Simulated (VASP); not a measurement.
# ThF3 (Fm-3m) in VASP: single point with PBEsol

Aim: the single point of ThF3 with PBEsol.

Program: VASP 6.6.1. These are calculated values, not measurements. Logs are shortened: lines on timing, memory, paths and dates and some standing lists are left out, and cuts for length are marked.

### Step 1. The cell of the first run

Symmetry: Fm-3m, No. 225, cubic system. Conventional cell: a = 5.798 Å, b = 5.798 Å, c = 5.798 Å, α = 90.00°, β = 90.00°, γ = 90.00°. Th (site symmetry m-3m) has 14 F at 2.51 to 2.90 Å within 3.3 Å. Within 3.3 Å of F (site symmetry m-3m) lie 8 F at 2.51 Å and 6 Th at 2.90 Å. Within 3.3 Å of F (site symmetry -43m) lie 4 Th at 2.51 Å and 10 F at 2.51 to 2.90 Å.

### Step 2. Single point, PBEsol

Input file POSCAR:

```
ThF3
1.0
    0.0000000000      2.8990686126      2.8990686126
    2.8990686126      0.0000000000      2.8990686126
    2.8990686126      2.8990686126      0.0000000000
Th F
1 3
Direct
    0.0000000000      0.0000000000      0.0000000000
    0.5000000000      0.5000000000      0.5000000000
    0.2500000000      0.2500000000      0.2500000000
    0.7500000000      0.7500000000      0.7500000000
```

Input file INCAR.step1:

```
SYSTEM = ThF3
  PREC = Accurate
  ENCUT = 520
  EDIFF = 1E-6
  ISMEAR = 0
  SIGMA = 0.05
  LREAL = .False.
  LASPH = .True.
  NELM = 100
  ALGO = Normal
  ISIF = 2
  LWAVE = .False.
  LCHARG = .True.
  LMAXMIX = 6
  GGA = PS
  NBANDS = 24
```

Input file KPOINTS.step1:

```
Automatic mesh
0
Gamma
  10 10 10
  0 0 0
```

Input file INCAR.step2:

```
SYSTEM = ThF3
  PREC = Accurate
  ENCUT = 520
  EDIFF = 1E-6
  ISMEAR = -5
  SIGMA = 0.05
  LREAL = .False.
  LASPH = .True.
  NELM = 100
  ALGO = Normal
  ISIF = 2
  LWAVE = .False.
  LCHARG = .False.
  LMAXMIX = 6
  GGA = PS
  LORBIT = 11
  NBANDS = 24
  NEDOS = 1001
  ICHARG = 11
```

Input file KPOINTS.step2:

```
Automatic mesh
0
Gamma
  15 15 15
  0 0 0
```

Potentials or basis: VASP PAW PBE potentials, release 64 (Th, F).

Started as:

```bash
> cat potpaw_PBE.64/Th/POTCAR potpaw_PBE.64/F/POTCAR > POTCAR
> cp INCAR.step1 INCAR
> cp KPOINTS.step1 KPOINTS
> mpirun -np 1 vasp_std > vasp.out
> cp INCAR.step2 INCAR
> cp KPOINTS.step2 KPOINTS
> mpirun -np 1 vasp_std > vasp.out
```

OUTCAR:

```text
SYSTEM = ThF3
   PREC = Accurate
   ENCUT = 520
   EDIFF = 1E-6
   ISMEAR = -5
   LREAL = .False.
   LASPH = .True.
   NELM = 100
   ISIF = 2
   GGA = PS
   LORBIT = 11
   ICHARG = 11

 ion  position               nearest neighbor table
   1  0.000  0.000  0.000-   4 2.51   4 2.51   4 2.51   3 2.51   3 2.51   3 2.51   4 2.51   3 2.51

   2  0.500  0.500  0.500-
   3  0.250  0.250  0.250-   1 2.51   1 2.51   1 2.51   1 2.51
   4  0.750  0.750  0.750-   1 2.51   1 2.51   1 2.51   1 2.51

  LATTYP: Found a face centered cubic cell.
 ALAT       =     5.7981372252

  Lattice vectors:

 A1 = (   0.0000000000,   2.8990686126,   2.8990686126)
 A2 = (   2.8990686126,   0.0000000000,   2.8990686126)
 A3 = (   2.8990686126,   2.8990686126,   0.0000000000)

Analysis of symmetry for initial positions (statically):
=====================================================================
 Subroutine PRICEL returns:
 Original cell was already a primitive cell.

 Routine SETGRP: Setting up the symmetry group for a
 face centered cubic supercell.

 Subroutine GETGRP returns: Found 48 space group operations
 (whereof 48 operations were pure point group operations)
 out of a pool of 48 trial point group operations.

The static configuration has the point symmetry O_h .

Analysis of symmetry for dynamics (positions and initial velocities):
=====================================================================
 Subroutine PRICEL returns:
 Original cell was already a primitive cell.

 Routine SETGRP: Setting up the symmetry group for a
 face centered cubic supercell.

 Subroutine GETGRP returns: Found 48 space group operations
 (whereof 48 operations were pure point group operations)
 out of a pool of 48 trial point group operations.

The dynamic configuration has the point symmetry O_h .

 Subroutine INISYM returns: Found 48 space group operations
 (whereof 48 operations are pure point group operations),
 and found     1 'primitive' translations

----------------------------------------------------------------------------------------

                                     Primitive cell

  volume of cell :      48.7310

  direct lattice vectors                    reciprocal lattice vectors
     0.000000000  2.899068613  2.899068613    -0.172469185  0.172469185  0.172469185
     2.899068613  0.000000000  2.899068613     0.172469185 -0.172469185  0.172469185
     2.899068613  2.899068613  0.000000000     0.172469185  0.172469185 -0.172469185

  length of vectors
     4.099902150  4.099902150  4.099902150     0.298725391  0.298725391  0.298725391

  position of ions in fractional coordinates (direct lattice)
     0.000000000  0.000000000  0.000000000
     0.500000000  0.500000000  0.500000000
     0.250000000  0.250000000  0.250000000
     0.750000000  0.750000000  0.750000000

  ion indices of the primitive-cell ions
   primitive index   ion index
                 1           1
                 2           2
                 3           3
                 4           4

----------------------------------------------------------------------------------------

 KPOINTS: Automatic mesh

Automatic generation of k-mesh.
 Grid dimensions read from file:
 generate k-points for:   15   15   15

 Generating k-lattice:

  Cartesian coordinates                     Fractional coordinates (reciprocal lattice)
    -0.011497946  0.011497946  0.011497946     0.066666667  0.000000000  0.000000000
     0.011497946 -0.011497946  0.011497946     0.000000000  0.066666667  0.000000000
     0.011497946  0.011497946 -0.011497946     0.000000000  0.000000000  0.066666667

  Length of vectors
     0.019915026  0.019915026  0.019915026

  Shift w.r.t. Gamma in fractional coordinates (k-lattice)
     0.000000000  0.000000000  0.000000000

 TETIRR: Found    484 inequivalent tetrahedra from    20250

 Subroutine IBZKPT returns following result:
 ===========================================

 Found    120 irreducible k-points:

 Following reciprocal coordinates:
            Coordinates               Weight
  0.000000  0.000000  0.000000      1.000000
  0.066667  0.000000  0.000000      8.000000
  0.133333  0.000000  0.000000      8.000000
  0.200000  0.000000  0.000000      8.000000
  0.266667  0.000000  0.000000      8.000000
  0.333333  0.000000  0.000000      8.000000
[... 16 lines left out ...]
  0.133333  0.133333  0.000000      6.000000
  0.200000  0.133333  0.000000     24.000000
 [... further k-points ...]
   k-points           NKPTS =    120   k-points in BZ     NKDIM =    120   number of bands    NBANDS=     24
   number of dos      NEDOS =   1001   number of ions     NIONS =      4
   total plane-waves  NPLWV =  27000
   dimension x,y,z NGX =    30 NGY =   30 NGZ =   30
   dimension x,y,z NGXF=    60 NGYF=   60 NGZF=   60
   ions per type =               1   3
   NGX,Y,Z   is equivalent  to a cutoff of  12.16, 12.16, 12.16 a.u.
   NGXF,Y,Z  is equivalent  to a cutoff of  24.33, 24.33, 24.33 a.u.
 SYSTEM =  ThF3
   PREC   = accura    normal or accurate (medium, high low for compatibility)
   ISTART =      0    job   : 0-new  1-cont  2-samecut
   ICHARG =     11    charge: 1-file 2-atom 10-const
   ISPIN  =      1    spin polarized calculation?
   LNONCOLLINEAR =      F non collinear calculations
   LSORBIT =      F    spin-orbit coupling
   LASPH  =      T    aspherical Exc in radial PAW
   ENCUT  =  520.0 eV  38.22 Ry    6.18 a.u.   7.62  7.62  7.62*2*pi/ulx,y,z
   NELM   =    100;   NELMIN=  2; NELMDL=  0     # of ELM steps
   EDIFF  = 0.1E-05   stopping-criterion for ELM
   LREAL  =      F    real-space projection
   EDIFFG = 0.1E-04   stopping-criterion for IOM
   NSW    =      0    number of steps for IOM
   IBRION =     -1    ionic relax: 0-MD 1-quasi-New 2-CG
   NFREE  =      0    steps in history (QN), initial steepest desc. (CG)
   ISIF   =      2    stress and relaxation
   ISYM   =      2    0-nonsym 1-usesym 2-fastsym
   POTIM  = 0.5000    time-step for ionic-motion
   TEBEG  =    0.0;   TEEND  =   0.0 temperature during run
   PSTRESS=    0.0 pullay stress
   NELECT =      33.0000    total number of electrons
   NUPDOWN=      -1.0000    fix difference up-down
   EMIN   =  10.00;   EMAX   =-10.00  energy-range for DOS
   EFERMI =   0.00;   METHOD = LEGACY
   ISMEAR =    -5;   SIGMA  =   0.05  broadening in eV -4-tet -1-fermi 0-gaus
   EFERMI_NEDOS =   21; number of points for ismear=-14 and -15
   IALGO  =     38    algorithm
   IMIX   =      4    mixing-type and parameters
     AMIX     =   0.40;   BMIX     =  1.00
     AMIX_MAG =   1.60;   BMIX_MAG =  1.00
  volume/ion in A,a.u.               =      12.18        82.21
  Fermi-wavevector in a.u.,A,eV,Ry     =   1.437621  2.716709 28.119886  2.066753
  Thomas-Fermi vector in A             =   2.556678
   LORBIT       =     11    0 simple, 1 ext, 2 COOP (PROOUT), +10 PAW based schemes
   GGA     = PS    functional components
   LHFCALC =     F    Hartree Fock is set to
   AEXX    =    0.0000 exact exchange contribution
   IVDW    =     0    specifies the selected vdW correction
   LEPSILON=     F    determine dielectric tensor
   LRPA    =     F    only Hartree local field effects (RPA)
 non-spin polarized calculation
 Fermi weights with tetrahedron method with Bloechl corrections
  energy-cutoff  :      520.00
  volume of cell :       48.73
 maximum number of plane-waves:      1363

 number of electron      32.9999957 magnetization

 Free energy of the ion-electron system (eV)
  ---------------------------------------------------
  ext. energy  EPLUGINS =         0.00000000
  ---------------------------------------------------
  free energy    TOTEN  =       -27.42996628 eV

  energy without entropy =      -27.42996628  energy(sigma->0) =      -27.42996628

 E-fermi :  10.4193     XC(G=0): -11.8278

 val. band max:       10.4203953878   @ k =   0.2667   0.0667   0.0000
 cond. band min:      10.4164249744   @ k =  -0.4667   0.2667   0.0000
 fundamental gap:     -0.0039704134
 Fermi energy:        10.4193008562

 k-point     1 :       0.0000    0.0000    0.0000
  band No.  band energies     occupation
      1     -31.4236      2.00000
      2     -18.4321      2.00000
      3     -17.9233      2.00000
      4     -15.9433      2.00000
      5      -9.3645      2.00000
      6      -9.3645      2.00000
[... 16 lines left out ...]
     23      11.4144      0.00000
     24      11.4986      0.00000

 k-point     2 :       0.0667    0.0000    0.0000
  band No.  band energies     occupation
      1     -31.4197      2.00000
      2     -18.4411      2.00000
      3     -17.9304      2.00000
      4     -15.9506      2.00000
      5      -9.3739      2.00000
      6      -9.3739      2.00000
[... 16 lines left out ...]
     23      11.4085      0.00000
     24      11.4720      0.00000

 k-point     3 :       0.1333    0.0000    0.0000
  band No.  band energies     occupation
      1     -31.4087      2.00000
      2     -18.4667      2.00000
      3     -17.9534      2.00000
      4     -15.9755      2.00000
      5      -9.4002      2.00000
      6      -9.4002      2.00000
[... 16 lines left out ...]
     23      11.3957      0.00000
     24      11.4067      0.00000
[... 514 lines left out ...]
 k-point    23 :       0.1333    0.1333    0.0000
  band No.  band energies     occupation
      1     -31.4037      2.00000
      2     -18.4797      2.00000
      3     -17.9595      2.00000
      4     -15.9868      2.00000
      5      -9.4678      2.00000
      6      -9.4678      2.00000
[... 16 lines left out ...]
     23      11.4512      0.00000
     24      11.4516      0.00000

 k-point    24 :       0.2000    0.1333    0.0000
  band No.  band energies     occupation
      1     -31.3916      2.00000
      2     -18.5050      2.00000
      3     -17.9852      2.00000
      4     -16.0153      2.00000
      5      -9.5184      2.00000
      6      -9.5091      2.00000
[... 16 lines left out ...]
     23      11.4046      0.00000
     24      11.5199      0.00000

 [... further k-points ...]

------------------------ aborting loop because EDIFF is reached ----------------------------------------

  FORCE on cell =-STRESS in cart. coord.  units (eV):
  Direction    XX          YY          ZZ          XY          YZ          ZX
  --------------------------------------------------------------------------------------
  -------------------------------------------------------------------------------------
  Total       -0.1145624     -0.1145624     -0.1145624      0.0000000      0.0000000      0.0000000
  in kB       -3.7665794     -3.7665794     -3.7665794      0.0000000      0.0000000      0.0000000
  external PRESSURE =      -3.7665794 kB  Pullay stress =       0.0000000 kB

 VOLUME and BASIS-vectors are now :
 -----------------------------------------------------------------------------
  energy-cutoff  :      520.00
  volume of cell :       48.73
      direct lattice vectors                 reciprocal lattice vectors
     0.000000000  2.899068613  2.899068613    -0.172469185  0.172469185  0.172469185
     2.899068613  0.000000000  2.899068613     0.172469185 -0.172469185  0.172469185
     2.899068613  2.899068613  0.000000000     0.172469185  0.172469185 -0.172469185

 POSITION                                       TOTAL-FORCE (eV/Angst)
 -----------------------------------------------------------------------------------
      0.00000      0.00000      0.00000         0.000000      0.000000      0.000000
      2.89907      2.89907      2.89907         0.000000      0.000000      0.000000
      1.44953      1.44953      1.44953        -0.000000     -0.000000     -0.000000
      4.34860      4.34860      4.34860        -0.000000     -0.000000     -0.000000
 -----------------------------------------------------------------------------------
    total drift:                                0.000000     -0.000000      0.000000

  FREE ENERGIE OF THE ION-ELECTRON SYSTEM (eV)
  ---------------------------------------------------
  free  energy   TOTEN  =       -27.4299662790 eV

  energy  without entropy=      -27.4299662790  energy(sigma->0) =      -27.42996628

 total charge

# of ion       s       p       d       f       tot
--------------------------------------------------
    1        2.046   5.802   0.568   0.883   9.300
    2        1.734   4.335   0.000   0.000   6.069
    3        1.738   4.369   0.000   0.000   6.107
    4        1.738   4.369   0.000   0.000   6.107
--------------------------------------------------
tot          7.257  18.875   0.568   0.883  27.583
```

It took 81 s on 1 thread of Intel Xeon 6975P-C (Granite Rapids), shared host; peak memory 0.27 GiB.

Results:

```yaml
Valence_electrons_inside_the_program's_atomic_spheres: Th 9.30; F 6.07, 6.11 (each value once)
```

Caveat: the PAW data sets were made with another functional, which shifts forces and pressure a little; spin-orbit coupling is left out, which moves the levels of the heavy elements; an odd number of electrons without spin polarisation forces a metal; a magnetic or distorted state may lie lower.
